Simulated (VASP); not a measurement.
Li2O, 3 atoms in the cell. Symmetry: Fm-3m, No. 225, cubic system. Conventional cell: a = 4.654 Å, b = 4.654 Å, c = 4.654 Å, α = 90.00°, β = 90.00°, γ = 90.00°. Within 2.7 Å of O (site symmetry m-3m) lie 8 Li at 2.02 Å. Within 2.7 Å of Li (site symmetry -43m) lie 4 O at 2.02 Å and 6 Li at 2.33 Å. 

- Program: VASP 6.6.1
- Task: equation of state
- Functional: PBE
- Potentials or basis: VASP PAW PBE potentials, release 64 (O_GW, Li_sv_GW)
- Cutoff: 700 eV
- k mesh: 8 × 8 × 8
- Occupations: gaussian, width 0.03 eV
- Spin: no spin polarisation
- Tolerance level: tight
- Purpose: choice of potentials
- Eos scales: [0.91, 0.94, 0.97, 1.0, 1.03, 1.06, 1.09]
- Further INCAR settings: ALGO = Normal; EDIFF = 1e-07; NSW = 0

Potentials or basis: VASP PAW PBE potentials, release 64 (O_GW, Li_sv_GW).

Command:

```bash
$ cat potpaw_PBE.64/O_GW/POTCAR potpaw_PBE.64/Li_sv_GW/POTCAR > POTCAR
$ cp POSCAR.step1 POSCAR
$ mpirun -np 1 vasp_std > vasp.out
$ cp POSCAR.step2 POSCAR
$ mpirun -np 1 vasp_std > vasp.out
$ cp POSCAR.step3 POSCAR
$ mpirun -np 1 vasp_std > vasp.out
$ cp POSCAR.step4 POSCAR
$ mpirun -np 1 vasp_std > vasp.out
$ cp POSCAR.step5 POSCAR
$ mpirun -np 1 vasp_std > vasp.out
$ cp POSCAR.step6 POSCAR
$ mpirun -np 1 vasp_std > vasp.out
$ cp POSCAR.step7 POSCAR
$ mpirun -np 1 vasp_std > vasp.out
```

Hardware: 1 thread of AMD EPYC 9R45 96-Core Processor (Zen 5), with other jobs on the host.

Problem. Estimate the wall time of this run.

Solution. Run time: 49 s on 1 thread of AMD EPYC 9R45 96-Core Processor (Zen 5), on a shared host, peak memory 0.14 GiB. Counts: k points 29.
